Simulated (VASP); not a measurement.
Write the native input for VASP 6.6.1 that does the following.

- Task: single point
- Functional: r2SCAN
- Potentials or basis: VASP PAW PBE potentials, release 64 (O, S, Sr_sv)
- Cutoff: 520 eV
- k mesh: 6 × 6 × 6
- Occupations: gaussian, width 0.01 eV
- Spin: no spin polarisation
- Dipole correction: no
- Further INCAR settings: ALGO = Normal; EDIFF = 1e-06; NBANDS = 24

The system is Sr2SO.

```
CELL_PARAMETERS angstrom
1.97121 1.13808 6.52316
-1.97121 1.13808 6.52316
0.00000 -2.27616 6.52316
ATOMIC_POSITIONS crystal
O 0.00000 0.00000 0.00000
S 0.50000 0.50000 0.50000
Sr 0.26082 0.26082 0.26082
Sr 0.73918 0.73918 0.73918
```

The input as run:

POSCAR

```
Sr2SO
1.0
    1.9712100362      1.1380786450      6.5231612022
   -1.9712100362      1.1380786450      6.5231612022
    0.0000000000     -2.2761572900      6.5231612022
O S Sr
1 1 2
Direct
    1.0000000000      0.0000000000      0.0000000000
    0.5000000000      0.5000000000      0.5000000000
    0.2608193649      0.2608193649      0.2608193649
    0.7391806351      0.7391806351      0.7391806351
```

INCAR.step1

```
SYSTEM = Sr2SO
PREC = Accurate
ENCUT = 520
ISMEAR = 0
SIGMA = 0.01
LREAL = .False.
LASPH = .True.
NELM = 80
NBANDS = 24
GGA = PE
ALGO = Normal
EDIFF = 1E-4
LWAVE = .True.
LCHARG = .False.
```

INCAR.step2

```
SYSTEM = Sr2SO
PREC = Accurate
ENCUT = 520
EDIFF = 1E-6
ISMEAR = 0
SIGMA = 0.01
LREAL = .False.
LASPH = .True.
NELM = 80
ALGO = Normal
ISIF = 2
LWAVE = .False.
LCHARG = .False.
METAGGA = R2SCAN
LMIXTAU = .True.
NBANDS = 24
ISTART = 1
```

KPOINTS

```
regular mesh
0
Gamma
  6 6 6
  0 0 0
```

Potentials or basis: VASP PAW PBE potentials, release 64 (O, S, Sr_sv).

Run with:

```console
$ cat potpaw_PBE.64/O/POTCAR potpaw_PBE.64/S/POTCAR potpaw_PBE.64/Sr_sv/POTCAR > POTCAR
$ cp INCAR.step1 INCAR
$ mpirun -np 1 vasp_std > vasp.out
$ cp INCAR.step2 INCAR
$ mpirun -np 1 vasp_std > vasp.out
```

Results of the run:

```yaml
Pressure: 0.3 GPa
Largest_force: 0.009 eV/Å
Band_gap_on_the_k_mesh: 2.81 eV (least direct gap 3.27 eV)
```

Caveat: the PAW data sets were made with another functional, which shifts forces and pressure a little.

It took 9.6 min on 1 thread of Intel(R) Xeon(R) 6975P-C (Granite Rapids), with other jobs on the host, peak memory 0.46 GiB.
